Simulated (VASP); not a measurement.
# Ag in VASP: single point with PBE

Aim: the single point of Ag with PBE.

Program: VASP 6.6.1. These are calculated values, not measurements. Logs are shortened: lines on timing, memory, paths and dates and some standing lists are left out, and cuts for length are marked.

## 1. The cell of the first run

The cell holds a sublattice, 6 atoms: a = 3.579 Å, b = 9.208 Å, c = 5.677 Å, α = 90.00°, β = 106.14°, γ = 90.00°.

## 2. Single point, PBE

File INCAR:

```
SYSTEM = Ag
PREC = Accurate
ENCUT = 400
EDIFF = 1E-6
ISMEAR = 0
SIGMA = 0.1
LREAL = .False.
LASPH = .True.
NELM = 120
ALGO = Normal
ISIF = 2
LWAVE = .False.
LCHARG = .False.
GGA = PE
NBANDS = 42
GGA_COMPAT = .False.
```

File KPOINTS:

```
regular mesh
0
Gamma
  8 4 6
  0 0 0
```

File POSCAR:

```
Ag
1.0
    3.5787000000      0.0000000000      0.0000000000
    0.0000000000      9.2079000000      0.0000000000
   -1.5776746517      0.0000000000      5.4534766070
Ag
6
Direct
    0.7151000000      0.3580000000      0.9519000000
    0.2849000000      0.8580000000      0.5481000000
    0.2849000000      0.6420000000      0.0481000000
    0.7151000000      0.1420000000      0.4519000000
    0.0000000000      0.0000000000      0.0000000000
    0.0000000000      0.5000000000      0.5000000000
```

Potentials or basis: VASP PAW PBE potentials, release 64 (Ag).

Command:

```bash
cat potpaw_PBE.64/Ag/POTCAR > POTCAR
mpirun -np 1 vasp_std > vasp.out
```

OUTCAR:

```text
SYSTEM = Ag
   PREC = Accurate
   ENCUT = 400
   EDIFF = 1E-6
   ISMEAR = 0
   LREAL = .False.
   LASPH = .True.
   NELM = 120
   ISIF = 2
   GGA = PE

 ion  position               nearest neighbor table
   1  0.715  0.358  0.952-   3 3.16   6 3.27   3 3.27   6 3.28   6 3.35   5 3.44   4 3.47   4 3.47

   2  0.285  0.858  0.548-   4 3.16   5 3.27   4 3.27   5 3.28   5 3.35   6 3.44   3 3.47   3 3.47

   3  0.285  0.642  0.048-   1 3.16   6 3.27   1 3.27   6 3.28   6 3.35   5 3.44   2 3.47   2 3.47

   4  0.715  0.142  0.452-   2 3.16   5 3.27   2 3.27   5 3.28   5 3.35   6 3.44   1 3.47   1 3.47

   5  0.000  0.000  0.000-   2 3.27   4 3.27   4 3.28   2 3.28   4 3.35   2 3.35   3 3.44   1 3.44

   6  0.000  0.500  0.500-   3 3.27   1 3.27   3 3.28   1 3.28   1 3.35   3 3.35   2 3.44   4 3.44

  LATTYP: Found a simple monoclinic cell.
 ALAT       =     3.5787000000
 B/A-ratio  =     2.5729734261
 C/A-ratio  =     1.5863581747
 COS(beta)  =    -0.2779015081

  Lattice vectors:

 A1 = (   3.5787000000,   0.0000000000,   0.0000000000)
 A2 = (   0.0000000000,   9.2079000000,   0.0000000000)
 A3 = (  -1.5776746517,   0.0000000000,   5.4534766070)

Analysis of symmetry for initial positions (statically):
=====================================================================
 Subroutine PRICEL returns:
 Original cell was already a primitive cell.

 Routine SETGRP: Setting up the symmetry group for a
 simple monoclinic supercell.

 Subroutine GETGRP returns: Found  4 space group operations
 (whereof  2 operations were pure point group operations)
 out of a pool of  4 trial point group operations.

The static configuration has the point symmetry S_2 .
 The point group associated with its full space group is C_2h.

Analysis of symmetry for dynamics (positions and initial velocities):
=====================================================================
 Subroutine PRICEL returns:
 Original cell was already a primitive cell.

 Routine SETGRP: Setting up the symmetry group for a
 simple monoclinic supercell.

 Subroutine GETGRP returns: Found  4 space group operations
 (whereof  2 operations were pure point group operations)
 out of a pool of  4 trial point group operations.

The dynamic configuration has the point symmetry S_2 .
 The point group associated with its full space group is C_2h.

 Subroutine INISYM returns: Found  4 space group operations
 (whereof  2 operations are pure point group operations),
 and found     1 'primitive' translations

----------------------------------------------------------------------------------------

                                     Primitive cell

  volume of cell :     179.7047

  direct lattice vectors                    reciprocal lattice vectors
     3.578700000  0.000000000  0.000000000     0.279431078  0.000000000  0.080838584
     0.000000000  9.207900000  0.000000000     0.000000000  0.108602396  0.000000000
    -1.577674652  0.000000000  5.453476607     0.000000000  0.000000000  0.183369266

  length of vectors
     3.578700000  9.207900000  5.677100000     0.290889333  0.108602396  0.183369266

  position of ions in fractional coordinates (direct lattice)
     0.715100000  0.358000000  0.951900000
     0.284900000  0.858000000  0.548100000
     0.284900000  0.642000000  0.048100000
     0.715100000  0.142000000  0.451900000
     0.000000000  0.000000000  0.000000000
     0.000000000  0.500000000  0.500000000

  ion indices of the primitive-cell ions
   primitive index   ion index
                 1           1
                 2           2
                 3           3
                 4           4
                 5           5
                 6           6

----------------------------------------------------------------------------------------

 KPOINTS: regular mesh

Automatic generation of k-mesh.
 Grid dimensions read from file:
 generate k-points for:    8    4    6

 Generating k-lattice:

  Cartesian coordinates                     Fractional coordinates (reciprocal lattice)
     0.034928885  0.000000000  0.010104823     0.125000000  0.000000000  0.000000000
     0.000000000  0.027150599  0.000000000     0.000000000  0.250000000  0.000000000
     0.000000000  0.000000000  0.030561544     0.000000000  0.000000000  0.166666667

  Length of vectors
     0.036361167  0.027150599  0.030561544

  Shift w.r.t. Gamma in fractional coordinates (k-lattice)
     0.000000000  0.000000000  0.000000000

 Subroutine IBZKPT returns following result:
 ===========================================

 Found     78 irreducible k-points:

 Following reciprocal coordinates:
            Coordinates               Weight
  0.000000  0.000000  0.000000      1.000000
  0.125000  0.000000  0.000000      2.000000
  0.250000  0.000000  0.000000      2.000000
  0.375000  0.000000  0.000000      2.000000
  0.500000  0.000000  0.000000      1.000000
  0.000000  0.250000  0.000000      2.000000
[... 16 lines left out ...]
 -0.125000  0.000000  0.166667      2.000000
  0.000000  0.250000  0.166667      4.000000
 [... further k-points ...]
   k-points           NKPTS =     78   k-points in BZ     NKDIM =     78   number of bands    NBANDS=     42
   number of dos      NEDOS =    301   number of ions     NIONS =      6
   total plane-waves  NPLWV =  57600
   dimension x,y,z NGX =    24 NGY =   60 NGZ =   40
   dimension x,y,z NGXF=    48 NGYF=  120 NGZF=   80
   ions per type =               6
   NGX,Y,Z   is equivalent  to a cutoff of  11.15, 10.83, 11.71 a.u.
   NGXF,Y,Z  is equivalent  to a cutoff of  22.30, 21.67, 23.43 a.u.
 SYSTEM =  Ag
   PREC   = accura    normal or accurate (medium, high low for compatibility)
   ISTART =      0    job   : 0-new  1-cont  2-samecut
   ICHARG =      2    charge: 1-file 2-atom 10-const
   ISPIN  =      1    spin polarized calculation?
   LNONCOLLINEAR =      F non collinear calculations
   LSORBIT =      F    spin-orbit coupling
   LASPH  =      T    aspherical Exc in radial PAW
   ENCUT  =  400.0 eV  29.40 Ry    5.42 a.u.   5.84 15.02  9.26*2*pi/ulx,y,z
   NELM   =    120;   NELMIN=  2; NELMDL= -5     # of ELM steps
   EDIFF  = 0.1E-05   stopping-criterion for ELM
   LREAL  =      F    real-space projection
   EDIFFG = 0.1E-04   stopping-criterion for IOM
   NSW    =      0    number of steps for IOM
   IBRION =     -1    ionic relax: 0-MD 1-quasi-New 2-CG
   NFREE  =      0    steps in history (QN), initial steepest desc. (CG)
   ISIF   =      2    stress and relaxation
   ISYM   =      2    0-nonsym 1-usesym 2-fastsym
   POTIM  = 0.5000    time-step for ionic-motion
   TEBEG  =    0.0;   TEEND  =   0.0 temperature during run
   PSTRESS=    0.0 pullay stress
   NELECT =      66.0000    total number of electrons
   NUPDOWN=      -1.0000    fix difference up-down
   EMIN   =  10.00;   EMAX   =-10.00  energy-range for DOS
   EFERMI =   0.00;   METHOD = LEGACY
   ISMEAR =     0;   SIGMA  =   0.10  broadening in eV -4-tet -1-fermi 0-gaus
   EFERMI_NEDOS =   21; number of points for ismear=-14 and -15
   IALGO  =     38    algorithm
   IMIX   =      4    mixing-type and parameters
     AMIX     =   0.40;   BMIX     =  1.00
     AMIX_MAG =   1.60;   BMIX_MAG =  1.00
  volume/ion in A,a.u.               =      29.95       202.12
  Fermi-wavevector in a.u.,A,eV,Ry     =   1.172383  2.215484 18.700977  1.374483
  Thomas-Fermi vector in A             =   2.308813
   LORBIT       =      0    0 simple, 1 ext, 2 COOP (PROOUT), +10 PAW based schemes
   GGA     = PE    functional components
   LHFCALC =     F    Hartree Fock is set to
   AEXX    =    0.0000 exact exchange contribution
   IVDW    =     0    specifies the selected vdW correction
   LEPSILON=     F    determine dielectric tensor
   LRPA    =     F    only Hartree local field effects (RPA)
 non-spin polarized calculation
 Gauss-broadening in eV      SIGMA  =   0.10
  energy-cutoff  :      400.00
  volume of cell :      179.70
 maximum number of plane-waves:      3304
   NGX = 11   NGY = 31   NGZ = 19

 number of electron      65.9999983 magnetization

 Free energy of the ion-electron system (eV)
  ---------------------------------------------------
  ext. energy  EPLUGINS =         0.00000000
  ---------------------------------------------------
  free energy    TOTEN  =       -12.22958332 eV

  energy without entropy =      -12.21691571  energy(sigma->0) =      -12.22324951

 E-fermi :   2.7524     XC(G=0):  -9.1329

 val. band max:        2.7517982333   @ k =   0.3750   0.0000   0.0000
 cond. band min:       2.7584718588   @ k =  -0.2500   0.0000   0.3333
 fundamental gap:      0.0066736255
 Fermi energy:         2.7523981948

 k-point     1 :       0.0000    0.0000    0.0000
  band No.  band energies     occupation
      1      -1.9143      2.00000
      2      -1.4179      2.00000
      3      -1.1932      2.00000
      4      -1.1894      2.00000
      5      -1.1576      2.00000
      6      -1.1243      2.00000
[... 34 lines left out ...]
     41       7.0923      0.00000
     42      11.3407      0.00000

 k-point     2 :       0.1250    0.0000    0.0000
  band No.  band energies     occupation
      1      -1.7345      2.00000
      2      -1.3769      2.00000
      3      -1.1676      2.00000
      4      -1.1532      2.00000
      5      -1.1513      2.00000
      6      -1.0875      2.00000
[... 34 lines left out ...]
     41       7.6249      0.00000
     42       9.4045      0.00000

 k-point     3 :       0.2500    0.0000    0.0000
  band No.  band energies     occupation
      1      -1.4295      2.00000
      2      -1.3258      2.00000
      3      -1.2494      2.00000
      4      -1.1912      2.00000
      5      -1.1789      2.00000
      6      -1.1101      2.00000
[... 34 lines left out ...]
     41       8.0139      0.00000
     42       8.0745      0.00000

 k-point     4 :       0.3750    0.0000    0.0000
  band No.  band energies     occupation
      1      -1.4255      2.00000
      2      -1.3795      2.00000
      3      -1.3494      2.00000
      4      -1.2329      2.00000
      5      -1.2160      2.00000
      6      -1.1765      2.00000
[... 844 lines left out ...]
     41       7.5766      0.00000
     42       7.8668      0.00000

 k-point    23 :      -0.1250    0.0000    0.1667
  band No.  band energies     occupation
      1      -1.6749      2.00000
      2      -1.3703      2.00000
      3      -1.2350      2.00000
      4      -1.1834      2.00000
      5      -1.1810      2.00000
      6      -1.0985      2.00000
[... 34 lines left out ...]
     41       8.1771      0.00000
     42       9.7591      0.00000

 k-point    24 :       0.0000    0.2500    0.1667
  band No.  band energies     occupation
      1      -1.6612      2.00000
      2      -1.4061      2.00000
      3      -1.3003      2.00000
      4      -1.2596      2.00000
      5      -1.2305      2.00000
      6      -1.1679      2.00000
[... 34 lines left out ...]
     41       8.8341      0.00000
     42       9.4955      0.00000

 [... further k-points ...]
[... 5 lines left out ...]
  --------------------------------------------------------------------------------------
  -------------------------------------------------------------------------------------
  Total      -10.4560703    -11.1452264    -11.7079959      0.0000000      0.0000000      0.1796096
  in kB      -93.2222831    -99.3665323   -104.3839682      0.0000000      0.0000000      1.6013296
  external PRESSURE =     -98.9909279 kB  Pullay stress =       0.0000000 kB

 VOLUME and BASIS-vectors are now :
 -----------------------------------------------------------------------------
  energy-cutoff  :      400.00
  volume of cell :      179.70
      direct lattice vectors                 reciprocal lattice vectors
     3.578700000  0.000000000  0.000000000     0.279431078  0.000000000  0.080838584
     0.000000000  9.207900000  0.000000000     0.000000000  0.108602396  0.000000000
    -1.577674652  0.000000000  5.453476607     0.000000000  0.000000000  0.183369266

 POSITION                                       TOTAL-FORCE (eV/Angst)
 -----------------------------------------------------------------------------------
      1.05734      3.29643      5.19116         0.046380      0.236279     -0.033722
      0.15485      7.90038      2.98905        -0.046380      0.236279      0.033722
      0.94369      5.91147      0.26231        -0.046380     -0.236279      0.033722
      1.84618      1.30752      2.46443         0.046380     -0.236279     -0.033722
      0.00000      0.00000      0.00000        -0.000000      0.000000      0.000000
     -0.78884      4.60395      2.72674        -0.000000      0.000000      0.000000
 -----------------------------------------------------------------------------------
    total drift:                                0.000000      0.000000     -0.000000

  FREE ENERGIE OF THE ION-ELECTRON SYSTEM (eV)
  ---------------------------------------------------
  free  energy   TOTEN  =       -12.2295833208 eV

  energy  without entropy=      -12.2169157050  energy(sigma->0) =      -12.22324951
```

Wall time 5.4 min (1 thread of Oxide Virtual Turin-like, shared host); peak memory 0.37 GiB.

What came out:

```yaml
Free_energy: -12.2296 eV
Pressure: -9.9 GPa
Largest_force: 0.243 eV/Å
Band_gap_on_the_k_mesh: zero (bands 33 and 34 overlap by 4.05 eV)
```

Forces on the atoms (eV/Å):
```
Ag   0.046  0.236 -0.034
Ag  -0.046  0.236  0.034
Ag  -0.046 -0.236  0.034
Ag   0.046 -0.236 -0.034
Ag   0.000  0.000  0.000
Ag   0.000  0.000  0.000
```

Stress tensor (GPa, compression positive):
```
 -9.32   0.00   0.16
  0.00  -9.94   0.00
  0.16   0.00 -10.44
```
